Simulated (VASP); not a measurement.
# Nb2Te5 (P6/mmm) in VASP: single point with PBE

Aim: the single point of Nb2Te5 with PBE.

Everything below comes from runs of VASP 6.6.1. Logs are shortened: lines on timing, memory, paths and dates and some standing lists are left out, and cuts for length are marked.

**1. The cell of the first run**

Symmetry: P6/mmm, No. 191, hexagonal system. Conventional cell: a = 5.420 Å, b = 5.420 Å, c = 8.164 Å, α = 90.00°, β = 90.00°, γ = 120.00°. Within 2.8 Å of Nb (site symmetry 6mm) lie 1 Nb at 2.11 Å. Te (site symmetry -6m2) has 8 Te at 3.13 to 4.08 Å within 4.1 Å. Te (site symmetry -6m2) has 5 Te at 3.13 to 4.08 Å and 6 Nb at 3.30 Å within 4.1 Å. Te (site symmetry 6/mmm) has 2 Nb at 3.03 Å and 6 Te at 3.13 Å within 4.0 Å.

The cell was generated, and may not be a known phase.

**2. Single point, PBE**

File INCAR:

```
SYSTEM = Nb2Te5
PREC = Accurate
ENCUT = 500
EDIFF = 1E-6
ISMEAR = 0
SIGMA = 0.2
LREAL = .False.
LASPH = .True.
NELM = 120
ALGO = Normal
ISIF = 2
LWAVE = .False.
LCHARG = .True.
GGA = PE
LELF = .True.
LVHAR = .True.
NBANDS = 37
GGA_COMPAT = .False.
```

File KPOINTS:

```
Automatic mesh
0
Gamma
  3 3 2
  0 0 0
```

File POSCAR:

```
Nb2Te5
1.0
    5.4201763690      0.0000000000      0.0000000000
   -2.7100881845      4.6940104285      0.0000000000
    0.0000000000      0.0000000000      8.1637883178
Nb Te
2 5
Direct
    0.0000000000      0.0000000000      0.6294185401
    0.0000000000      0.0000000000      0.3705814599
    0.3333333333      0.6666666667      0.0000000000
    0.6666666667      0.3333333333      0.0000000000
    0.3333333333      0.6666666667      0.5000000000
    0.6666666667      0.3333333333      0.5000000000
    0.0000000000      0.0000000000      0.0000000000
```

Potentials or basis: VASP PAW PBE potentials, release 64 (Nb_sv, Te).

Command:

```bash
> cat potpaw_PBE.64/Nb_sv/POTCAR potpaw_PBE.64/Te/POTCAR > POTCAR
> mpirun -np 1 vasp_std > vasp.out
```

OUTCAR:

```text
SYSTEM = Nb2Te5
   PREC = Accurate
   ENCUT = 500
   EDIFF = 1E-6
   ISMEAR = 0
   LREAL = .False.
   LASPH = .True.
   NELM = 120
   ISIF = 2
   GGA = PE

 ion  position               nearest neighbor table
   1  0.000  0.000  0.629-   2 2.11   7 3.03   6 3.30   5 3.30   5 3.30   6 3.30   6 3.30   5 3.30

   2  0.000  0.000  0.371-   1 2.11   7 3.03   6 3.30   5 3.30   5 3.30   6 3.30   6 3.30   5 3.30

   3  0.333  0.667  0.000-   4 3.13   7 3.13   4 3.13   7 3.13   7 3.13   4 3.13
   4  0.667  0.333  0.000-   3 3.13   7 3.13   3 3.13   7 3.13   7 3.13   3 3.13
   5  0.333  0.667  0.500-   6 3.13   6 3.13   6 3.13   1 3.30   2 3.30   2 3.30   1 3.30   2 3.30
                             1 3.30
   6  0.667  0.333  0.500-   5 3.13   5 3.13   5 3.13   1 3.30   2 3.30   1 3.30   2 3.30   1 3.30
                             2 3.30
   7  0.000  0.000  0.000-   1 3.03   2 3.03   3 3.13   4 3.13   3 3.13   4 3.13   4 3.13   3 3.13

  LATTYP: Found a hexagonal cell.
 ALAT       =     5.4201763690
 C/A-ratio  =     1.5061849951

  Lattice vectors:

 A1 = (   5.4201763690,   0.0000000000,   0.0000000000)
 A2 = (  -2.7100881845,   4.6940104285,   0.0000000000)
 A3 = (   0.0000000000,   0.0000000000,   8.1637883178)

Analysis of symmetry for initial positions (statically):
=====================================================================
 Subroutine PRICEL returns:
 Original cell was already a primitive cell.

 Routine SETGRP: Setting up the symmetry group for a
 hexagonal supercell.

 Subroutine GETGRP returns: Found 24 space group operations
 (whereof 24 operations were pure point group operations)
 out of a pool of 24 trial point group operations.

The static configuration has the point symmetry D_6h.

Analysis of symmetry for dynamics (positions and initial velocities):
=====================================================================
 Subroutine PRICEL returns:
 Original cell was already a primitive cell.

 Routine SETGRP: Setting up the symmetry group for a
 hexagonal supercell.

 Subroutine GETGRP returns: Found 24 space group operations
 (whereof 24 operations were pure point group operations)
 out of a pool of 24 trial point group operations.

The dynamic configuration has the point symmetry D_6h.

 Subroutine INISYM returns: Found 24 space group operations
 (whereof 24 operations are pure point group operations),
 and found     1 'primitive' translations

[... 88 lines left out ...]
   NSW    =      0    number of steps for IOM
   IBRION =     -1    ionic relax: 0-MD 1-quasi-New 2-CG
   NFREE  =      0    steps in history (QN), initial steepest desc. (CG)
   ISIF   =      2    stress and relaxation
   ISYM   =      2    0-nonsym 1-usesym 2-fastsym
   POTIM  = 0.5000    time-step for ionic-motion
   TEBEG  =    0.0;   TEEND  =   0.0 temperature during run
   PSTRESS=    0.0 pullay stress
   NELECT =      56.0000    total number of electrons
   NUPDOWN=      -1.0000    fix difference up-down
   EMIN   =  10.00;   EMAX   =-10.00  energy-range for DOS
   EFERMI =   0.00;   METHOD = LEGACY
   ISMEAR =     0;   SIGMA  =   0.20  broadening in eV -4-tet -1-fermi 0-gaus
   EFERMI_NEDOS =   21; number of points for ismear=-14 and -15
   IALGO  =     38    algorithm
   IMIX   =      4    mixing-type and parameters
     AMIX     =   0.40;   BMIX     =  1.00
     AMIX_MAG =   1.60;   BMIX_MAG =  1.00
  volume/ion in A,a.u.               =      29.67       200.24
  Fermi-wavevector in a.u.,A,eV,Ry     =   1.057599  1.998573 15.218334  1.118516
  Thomas-Fermi vector in A             =   2.192878
   LORBIT       =      0    0 simple, 1 ext, 2 COOP (PROOUT), +10 PAW based schemes
   GGA     = PE    functional components
   LHFCALC =     F    Hartree Fock is set to
   AEXX    =    0.0000 exact exchange contribution
   IVDW    =     0    specifies the selected vdW correction
   LEPSILON=     F    determine dielectric tensor
   LRPA    =     F    only Hartree local field effects (RPA)
 non-spin polarized calculation
 Gauss-broadening in eV      SIGMA  =   0.20
  energy-cutoff  :      500.00
  volume of cell :      207.71
 maximum number of plane-waves:      5286
 NGX is ok and might be reduce to    40

 number of electron      56.0000004 magnetization

 Free energy of the ion-electron system (eV)
  ---------------------------------------------------
  ext. energy  EPLUGINS =         0.00000000
  ---------------------------------------------------
  free energy    TOTEN  =       -32.43038238 eV

  energy without entropy =      -32.32237961  energy(sigma->0) =      -32.37638100

 E-fermi :   7.2394     XC(G=0):  -9.6551

 val. band max:        7.1377988526   @ k =   0.0000   0.0000   0.5000
 cond. band min:       7.3811113550   @ k =   0.3333   0.3333   0.0000
 fundamental gap:      0.2433125024
 Fermi energy:         7.2393992090

 k-point     1 :       0.0000    0.0000    0.0000
  band No.  band energies     occupation
      1     -48.6655      2.00000
      2     -47.7172      2.00000
      3     -26.0885      2.00000
      4     -24.7197      2.00000
      5     -24.7197      2.00000
      6     -24.0706      2.00000
[... 229 lines left out ...]
     36       9.2984      0.00000
     37       9.4113      0.00000

------------------------ aborting loop because EDIFF is reached ----------------------------------------

  FORCE on cell =-STRESS in cart. coord.  units (eV):
  Direction    XX          YY          ZZ          XY          YZ          ZX
  --------------------------------------------------------------------------------------
  -------------------------------------------------------------------------------------
  Total       -0.0557380     -0.0557380      0.1773146      0.0000000      0.0000000      0.0000000
  in kB       -0.4299447     -0.4299447      1.3677475      0.0000000      0.0000000      0.0000000
  external PRESSURE =       0.1692861 kB  Pullay stress =       0.0000000 kB

 VOLUME and BASIS-vectors are now :
 -----------------------------------------------------------------------------
  energy-cutoff  :      500.00
  volume of cell :      207.71
      direct lattice vectors                 reciprocal lattice vectors
     5.420176369  0.000000000  0.000000000     0.184495841  0.106518724  0.000000000
    -2.710088184  4.694010429  0.000000000     0.000000000  0.213037447  0.000000000
     0.000000000  0.000000000  8.163788318     0.000000000  0.000000000  0.122492152

 POSITION                                       TOTAL-FORCE (eV/Angst)
 -----------------------------------------------------------------------------------
      0.00000      0.00000      5.13844         0.000000     -0.000000      0.056304
      0.00000      0.00000      3.02535        -0.000000      0.000000     -0.056304
     -0.00000      3.12934      0.00000         0.000000     -0.000000      0.000000
      2.71009      1.56467      0.00000        -0.000000     -0.000000     -0.000000
     -0.00000      3.12934      4.08189         0.000000     -0.000000      0.000000
      2.71009      1.56467      4.08189        -0.000000      0.000000     -0.000000
      0.00000      0.00000      0.00000         0.000000     -0.000000      0.000000
 -----------------------------------------------------------------------------------
    total drift:                                0.000000     -0.000000      0.000000

  FREE ENERGIE OF THE ION-ELECTRON SYSTEM (eV)
  ---------------------------------------------------
  free  energy   TOTEN  =       -32.4303823845 eV

  energy  without entropy=      -32.3223796131  energy(sigma->0) =      -32.37638100
```

OSZICAR:

```text
N       E                     dE             d eps       ncg     rms          rms(c)
DAV:   1     0.446546665581E+03    0.44655E+03   -0.24726E+04   444   0.129E+03
DAV:   2     0.931849931633E+01   -0.43723E+03   -0.42458E+03   600   0.386E+02
DAV:   3    -0.306277118234E+02   -0.39946E+02   -0.39062E+02   680   0.953E+01
DAV:   4    -0.337691786265E+02   -0.31415E+01   -0.30884E+01   768   0.276E+01
DAV:   5    -0.338790935816E+02   -0.10991E+00   -0.10946E+00   712   0.397E+00    0.168E+01
DAV:   6    -0.326855064296E+02    0.11936E+01   -0.17315E+00   635   0.857E+00    0.931E+00
DAV:   7    -0.324337599489E+02    0.25175E+00   -0.13612E+00   515   0.634E+00    0.199E+00
DAV:   8    -0.324404100476E+02   -0.66501E-02   -0.17485E-01   635   0.277E+00    0.182E+00
DAV:   9    -0.324313983115E+02    0.90117E-02   -0.25293E-02   672   0.100E+00    0.804E-01
DAV:  10    -0.324307714995E+02    0.62681E-03   -0.11555E-02   545   0.688E-01    0.316E-01
DAV:  11    -0.324303768558E+02    0.39464E-03   -0.20258E-03   576   0.365E-01    0.131E-01
DAV:  12    -0.324303904866E+02   -0.13631E-04   -0.30214E-04   670   0.973E-02    0.305E-02
DAV:  13    -0.324303857448E+02    0.47418E-05   -0.34343E-05   640   0.395E-02    0.171E-02
DAV:  14    -0.324303831587E+02    0.25861E-05   -0.50562E-06   553   0.136E-02    0.564E-03
DAV:  15    -0.324303823845E+02    0.77423E-06   -0.82448E-07   352   0.861E-03
   1 F= -.32430382E+02 E0= -.32376381E+02  d E =-.108003E+00
```

stdout:

```text
POSCAR found type information on POSCAR NbTe
 POSCAR found :  2 types and       7 ions
 scaLAPACK will be used
 LDA part: xc-table for (Slater+PW92), standard interpolation
 POSCAR, INCAR and KPOINTS ok, starting setup
 FFT: planning ... GRIDC
 FFT: planning ... GRID_SOFT
 FFT: planning ... GRID
 WAVECAR not read
 entering main loop
```

It took 51 s on 1 thread of Intel Xeon (Emerald Rapids), shared host; peak memory 0.3 GiB.

What came out:

* Free energy: -32.4304 eV
* Pressure: 0.0 GPa
* Largest force: 0.056 eV/Å
* Band gap on the k mesh: zero (bands 28 and 29 overlap by 0.35 eV)

Forces on the atoms (eV/Å):
```
Nb   0.000  0.000  0.056
Nb   0.000  0.000 -0.056
Te   0.000  0.000  0.000
Te   0.000  0.000  0.000
Te   0.000  0.000  0.000
Te   0.000  0.000  0.000
Te   0.000  0.000  0.000
```

Caveat: the k points lie up to 0.45 Å⁻¹ apart; spin-orbit coupling is left out, which moves the levels of the heavy elements.

The gap in the log of VASP goes by the Fermi energy; the results here count the filled bands.